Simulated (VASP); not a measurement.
Wanted: the native input for a VASP 6.6.1 run.

* Task: single point
* Functional: PBE
* Potentials or basis: VASP PAW PBE potentials, release 64 (B, As)
* Cutoff: 520 eV
* k mesh: 1 × 1 × 10
* Occupations: gaussian, width 0.05 eV
* Spin: collinear spin
* Starting moments: [0.3, 0.3, 0.3, 0.3, 0.3, 0.3, 0.3, 0.3, 0.3, 0.3, 0.3, 0.3, 0.3, 0.3, 0.3, 0.3, 0.3, 0.3, 0.3, 0.3] μB
* Dipole correction: no
* Further INCAR settings: LREAL = Auto; ALGO = Normal; EDIFF = 1e-07; NBANDS = 60

The structure of BAs lies in POSCAR:

```
BAs
1.0
   15.8000000000      0.0000000000      0.0000000000
    0.0000000000     17.7000000000      0.0000000000
    0.0000000000      0.0000000000      3.3413451834
B As
10 10
Direct
    0.5000000000      0.5266450384      0.0000000000
    0.5000000000      0.2678469683      0.0000000000
    0.3997762917      0.6705834062      0.5000000000
    0.3828798336      0.3960275159      0.5000000000
    0.6002237083      0.6705834062      0.5000000000
    0.6171201664      0.3960275159      0.5000000000
    0.3114082295      0.5583467347      0.0000000000
    0.3957121161      0.2645860680      0.0000000000
    0.6885917705      0.5583467347      0.0000000000
    0.6042878839      0.2645860680      0.0000000000
    0.5000000000      0.5938170748      0.5000000000
    0.5000000000      0.3439106012      0.5000000000
    0.5789778272      0.7371518155      0.0000000000
    0.6170498607      0.4629203024      0.0000000000
    0.4210221728      0.7371518155      0.0000000000
    0.3829501393      0.4629203024      0.0000000000
    0.2793740144      0.6165326521      0.5000000000
    0.3136487320      0.2918992249      0.5000000000
    0.7206259856      0.6165326521      0.5000000000
    0.6863512680      0.2918992249      0.5000000000
```

These files were run (other wordings do the same):

INCAR

```
ALGO = Normal
EDIFF = 1E-7
ENCUT = 520
GGA = PE
ISIF = 2
ISMEAR = 0
ISPIN = 2
LASPH = True
LCHARG = False
LORBIT = 11
LREAL = Auto
LWAVE = False
MAGMOM = 0.3 0.3 0.3 0.3 0.3 0.3 0.3 0.3 0.3 0.3 0.3 0.3 0.3 0.3 0.3 0.3 0.3 0.3 0.3 0.3
NBANDS = 60
NELM = 150
PREC = Accurate
SIGMA = 0.05
```

KPOINTS

```
k-points
0
Gamma
  1 1 10
```

Potentials or basis: VASP PAW PBE potentials, release 64 (B, As).

Run with:

```bash
$ cat potpaw_PBE.64/B/POTCAR potpaw_PBE.64/As/POTCAR > POTCAR
$ mpirun -np 1 vasp_std > vasp.out
```

Results of the run:

| Property | Result |
| --- | --- |
| Largest force | 0.070 eV/Å |
| Band gap on the k mesh | zero (filled and empty bands overlap) |
| Net moment | 0.00 μB per cell |
| Valence electrons inside the program's atomic spheres | B 1.78, 1.96, 1.82, 1.74, 1.71 (each value once); As 2.90, 2.85, 2.80, 2.86, 2.77 (each value once) |

Wall time 45 min on 1 thread of AMD EPYC 9755 128-Core Processor (shared host), peak memory 1.4 GiB.
